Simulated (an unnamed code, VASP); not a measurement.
## MoRu5: VASP beside the unnamed code

```
CELL_PARAMETERS angstrom
2.73834 0.00000 0.00000
-1.36917 2.37147 0.00000
0.00000 0.00000 13.03453
ATOMIC_POSITIONS crystal
Mo 0.00000 0.00000 0.50000
Ru 0.33333 0.66667 0.00000
Ru 0.33333 0.66667 0.32874
Ru 0.33333 0.66667 0.67126
Ru 0.00000 0.00000 0.83674
Ru 0.00000 0.00000 0.16326
```

Alike in both runs: functional PBE; k mesh 18 × 18 × 4; occupations gaussian, width 0.1 eV; no spin polarisation.

The unnamed code relaxed the structure, and its values are those at the end. VASP's run is a single point on that final structure, the one shown.

```csv
,VASP,unnamed code
version,VASP 6.6.1,unnamed code
potentials or method,"VASP PAW PBE potentials, release 64 (Mo_sv, Ru_pv)","scalar-relativistic, plane waves, PAW"
plane-wave cutoff (eV),520,420
valence electrons in the cell,84,94
```

```tsv
	VASP	unnamed code	unnamed code less VASP
gap on the k mesh at the Fermi level (eV)	none	none	-
pressure (GPa)	0.1	0.0	-0.04
rms of the force components (eV/Å)	0.006	0.001	-0.0043
```

A gap of «none» marks a metal or a gap that the smearing closes. VASP's potentials hold 84 valence electrons a cell and the unnamed code's 94, so a difference there can come from the potentials and not from the codes.

Cost of the runs:

|  | VASP | unnamed code |
| --- | --- | --- |
| wall time | not given | 11 s |
| run on | 1 core | 4 threads |
| processor | Intel Xeon Platinum 8259CL (Skylake/Cascade Lake) | AMD EPYC 9R45 (Zen 5) |
| launch command | `mpirun -np 1 vasp_std > vasp.out` | `dft run input.yaml --threads 4 --pin off --max-ram 8192MiB --backend cpu --events-out ev --progress --plain --runs-dir out` |

Each run was timed once on a host shared with other jobs, which can slow it. The unnamed code's time covers its whole relaxation, of 2 steps. The unnamed code was a development build.
